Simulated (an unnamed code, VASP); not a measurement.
## Fe: VASP beside the unnamed code

```xyz
2
Lattice="2.8682 0.0000 0.0000 0.0000 2.8682 0.0000 0.0000 0.0000 2.8682" Properties=species:S:1:pos:R:3 pbc="T T T"
Fe    0.0000    0.0000    0.0000
Fe    1.4341    1.4341    1.4341
```

Alike in both runs: task single point; functional r2SCAN; k mesh 12 × 12 × 12; occupations gaussian, width 0.05 eV; collinear spin.

|  | VASP | unnamed code |
| --- | --- | --- |
| version | VASP 6.6.1 | unnamed code |
| potentials or method | VASP PAW PBE potentials, release 64 (Fe) | scalar-relativistic, plane waves, PAW |
| plane-wave cutoff (eV) | 520 | 500 |
| valence electrons in the cell | 16 | 32 |

|  | VASP | unnamed code | unnamed code less VASP |
| --- | --- | --- | --- |
| gap on the k mesh at the Fermi level (eV) | none | none | - |
| pressure (GPa) | 0.1 | 0.6 | +0.49 |
| net moment per atom (μB) | 2.68 | 2.68 | +0.006 |
| size of the moment on the site where the two differ most (μB) | 2.75 | 2.84 | +0.090 |

VASP's potentials were made for PBE, not for r2SCAN. Site moments also hang on the region over which each program counts them. A gap of «none» marks a metal or a gap that the smearing closes. The functional is the same, so the differences come from potentials, cutoffs and numerics. VASP's potentials hold 16 valence electrons a cell and the unnamed code's 32, so a difference there can come from the potentials and not from the codes. The unnamed code's warnings: stability check not made.

Run times:

|  | VASP | unnamed code |
| --- | --- | --- |
| wall time | not given | 24 s |
| run on | 1 core | 1 thread |
| processor | Intel Xeon Platinum 8559C (Emerald Rapids) | Intel Xeon at 2.7 GHz |
| launch command | `mpirun -np 1 vasp_std > vasp.out` | `dft run input.yaml --threads 1 --pin off --max-ram 2560MiB --backend cpu --events-out ev --progress --plain --runs-dir out` |

Each time is that of a single run on a shared host, so it is rough. A run may also have computed things that aren't shown. The unnamed code was a development build. These times show the scale of the cost.
